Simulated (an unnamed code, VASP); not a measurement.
Si2Mo: VASP beside the unnamed code

INCAR

```
SYSTEM = Si2Mo
PREC     = Accurate       ! precision mode
ENCUT    = 520            ! plane-wave cutoff, eV
EDIFF    = 1E-7           ! SCF threshold, eV
ISMEAR   = 0              ! smearing method
SIGMA    = 0.05           ! smearing width, eV
LREAL    = .False.        ! projectors in reciprocal space
LASPH    = .True.         ! aspherical terms in the spheres
NELM     = 100            ! most SCF steps
ALGO     = Normal         ! electronic algorithm
ISIF     = 2              ! what is computed and relaxed
LWAVE    = .False.        ! write WAVECAR
LCHARG   = .False.        ! write CHGCAR
GGA      = PE             ! functional
NBANDS   = 18             ! bands
```

KPOINTS

```
regular mesh
0
Gamma
  14 14 14
  0 0 0
```

The input POSCAR:

```
Si2Mo
1.0
   -1.5997855766      1.5873592997      3.8759351666
    1.6185393382     -1.5990615684      3.8883797932
    1.6085945129      1.6078705046     -3.8807168260
Si Mo
2 1
Direct
    0.3271353309      0.3366770227     -0.0053400390
    0.6686732746      0.6702810304      0.0162706689
    0.0041913945     -0.0069580531     -0.0109306298
```

Input for the unnamed code:

```yaml
crystal:
  lattice:
    - [-1.5997855766, 1.5873592997, 3.8759351666]
    - [1.6185393382, -1.5990615684, 3.8883797932]
    - [1.6085945129, 1.6078705046, -3.880716826]
  atoms:
    - { symbol: Si, position: [0.3271353309, 0.3366770227, -0.005340039] }
    - { symbol: Si, position: [0.6686732746, 0.6702810304, 0.0162706689] }
    - { symbol: Mo, position: [0.0041913945, -0.0069580531, -0.0109306298] }
basis:
  ecutwfc: 420
  ecutrho_ratio: 4
kpoints:
  mp_grid: { grid: [14, 14, 14] }
hamiltonian:
  xc: pbe
scf:
  occupations: { method: gaussian, width: 0.05 }
output:
  forces: true
  stress: true
  eigenvalues: true
```

Change from the starting cell: all atoms moved at random (sigma 0.06 Å), cell strained at random (1 %).

Alike in both runs: task single point; functional PBE; k mesh 14 × 14 × 14; occupations gaussian, width 0.05 eV; no spin polarisation.

|  | VASP | unnamed code |
| --- | --- | --- |
| version | VASP 6.6.1 | unnamed code |
| potentials or method | VASP PAW PBE potentials, release 64 (Si, Mo_sv) | scalar-relativistic, plane waves, PAW |
| plane-wave cutoff (eV) | 520 | 420 |
| valence electrons in the cell | 22 | 22 |

```csv
,VASP,unnamed code,unnamed code less VASP
gap on the k mesh at the Fermi level (eV),none,none,-
pressure (GPa),5.0,4.8,-0.17
"traceless stress, the component that is largest in VASP (GPa)",3.70,3.72,+0.026
rms of the force components (eV/Å),0.416,0.414,-0.0021
```

Atom by atom the forces differ by 0.002 eV/Å (rms over components). A gap of «none» marks a metal or a gap that the smearing closes. The functional is the same, so the differences come from potentials, cutoffs and numerics.

How long it took:

|  | VASP | unnamed code |
| --- | --- | --- |
| wall time | not given | 15 s |
| run on | 1 core | 4 threads |
| processor | Intel Xeon 8259CL | Arm Neoverse V2 |
| launch command | `mpirun -np 1 vasp_std > vasp.out` | `dft run input.yaml --threads 4 --pin off --max-ram 7168MiB --backend cpu --events-out ev --progress --plain --runs-dir out` |

Each time is that of a single run on a shared host, so it is rough. A time includes anything else that the run computed. The unnamed code was a development build.
